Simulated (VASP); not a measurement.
Set up this calculation in VASP 6.6.1, as the native input.

* Task: single point
* Functional: HSE06
* Potentials or basis: VASP PAW PBE potentials, release 64 (Ag, Br)
* Cutoff: 400 eV
* k mesh: 4 × 4 × 4
* Occupations: fermi-dirac, width 0.02 eV
* Spin: no spin polarisation
* Dipole correction: no
* Grid for exact exchange (PRECFOCK): Normal
* Further INCAR settings: ALGO = Normal; EDIFF = 1e-06; NBANDS = 26
* Share of exact exchange: 0.25
* Screening parameter: 0.2079 1/Å

AgBr:

```xyz
4
Lattice="4.1335 0.0000 0.0415 0.0000 4.1337 0.0000 -0.0584 0.0000 5.8059" Properties=species:S:1:pos:R:3 pbc="T T T"
Ag    3.0563    3.1003    4.3856
Ag    1.0188    1.0334    1.4619
Br    0.9896    1.0334    4.3648
Br    3.0855    3.1003    1.4826
```

The input as run:

POSCAR

```
AgBr
1.0
    4.1334506858      0.0000000000      0.0415208282
    0.0000000000      4.1336998045      0.0000000000
   -0.0583971223      0.0000000000      5.8059157499
Ag Br
2 2
Direct
    0.7499980226      0.7500000000      0.7500000368
    0.2500019774      0.2500000000      0.2499999632
    0.2499985528      0.2500000000      0.7500002782
    0.7500014472      0.7500000000      0.2499997218
```

INCAR.step1

```
SYSTEM = AgBr
  ALGO = Normal
  EDIFF = 1E-5
  ENCUT = 400
  GGA = PE
  GGA_COMPAT = .FALSE.
  ISIF = 2
  ISMEAR = -1
  KPAR = 4
  LASPH = .TRUE.
  LCHARG = .FALSE.
  LREAL = .FALSE.
  LWAVE = .TRUE.
  NBANDS = 26
  NELM = 120
  PREC = Accurate
  SIGMA = 0.02
```

INCAR.step2

```
SYSTEM = AgBr
  ALGO = Normal
  EDIFF = 1E-6
  ENCUT = 400
  GGA = PE
  GGA_COMPAT = .FALSE.
  HFSCREEN = 0.2079
  ISIF = 2
  ISMEAR = -1
  ISTART = 1
  KPAR = 4
  LASPH = .TRUE.
  LCHARG = .FALSE.
  LHFCALC = .TRUE.
  LREAL = .FALSE.
  LWAVE = .FALSE.
  NBANDS = 26
  NELM = 120
  PREC = Accurate
  PRECFOCK = Normal
  SIGMA = 0.02
```

KPOINTS

```
k-points
0
G
  4 4 4
  0 0 0
```

Potentials or basis: VASP PAW PBE potentials, release 64 (Ag, Br).

Run with:

```sh
$ cat potpaw_PBE.64/Ag/POTCAR potpaw_PBE.64/Br/POTCAR > POTCAR
$ cp INCAR.step1 INCAR
$ mpirun -np 4 vasp_std > vasp.out
$ cp INCAR.step2 INCAR
$ mpirun -np 4 vasp_std > vasp.out
```

It gave:

| Property | Result |
| --- | --- |
| Pressure | -0.3 GPa |
| Band gap on the k mesh | 1.99 eV |

Caveat: the PAW data sets were made with another functional, which shifts forces and pressure a little.

Run time: 58 min on 4 MPI ranks on AMD EPYC 7R43 64-Core Processor (Zen 3) (shared host), peak memory 0.3 GiB a rank.
